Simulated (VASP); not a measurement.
Wanted: the native input for a VASP 6.6.1 run.

```yaml
Task: single point
Functional: PBE
Potentials_or_basis: VASP PAW PBE potentials, release 64 (Al, Ga_d, Ru_pv)
Cutoff: 520 eV
k_mesh: 6 × 6 × 8
Occupations: gaussian, width 0.1 eV
Spin: no spin polarisation
Dipole_correction: no
Further_INCAR_settings: ALGO = Fast; EDIFF = 1e-06; NBANDS = 36
```

The structure of Al4GaRu2 lies in POSCAR:

```
Al4GaRu2
1.0
    3.3697595134     -3.7655362515     -0.0049414449
    3.3697595134      3.7655362515     -0.0049414449
   -0.2268820457      0.0000000000      4.3766094930
Al Ga Ru
4 1 2
Direct
    0.3446566195      0.9746584130      0.2560838253
    0.6553433805      0.0253415870      0.7439161747
    0.0253415870      0.6553433805      0.7439161747
    0.9746584130      0.3446566195      0.2560838253
    0.5000000000      0.5000000000      0.0000000000
    0.8373383516      0.8373383516      0.2423383515
    0.1626616484      0.1626616484      0.7576616485
```

The input as run:

INCAR

```
  PREC = Accurate
  ENCUT = 520
  EDIFF = 1E-6
  ISMEAR = 0
  SIGMA = 0.1
  LREAL = False
  LASPH = True
  NELM = 100
  ALGO = Fast
  ISIF = 2
  LWAVE = False
  LCHARG = False
  GGA = PE
  NBANDS = 36
```

KPOINTS

```
Automatic mesh
0
Gamma
  6 6 8
```

Potentials or basis: VASP PAW PBE potentials, release 64 (Al, Ga_d, Ru_pv).

Run with:

```sh
$ cat potpaw_PBE.64/Al/POTCAR potpaw_PBE.64/Ga_d/POTCAR potpaw_PBE.64/Ru_pv/POTCAR > POTCAR
$ mpirun -np 1 vasp_std > vasp.out
```

Results of the run:

| Quantity | Value |
| --- | --- |
| Pressure | 0.1 GPa |
| Largest force | 0.020 eV/Å |
| Band gap on the k mesh | zero (an odd number of electrons rules out a gap without spin polarisation) |

It took 3.5 min on 1 thread of Intel(R) Xeon(R) 6975P-C (Granite Rapids) (shared host), peak memory 0.46 GiB.
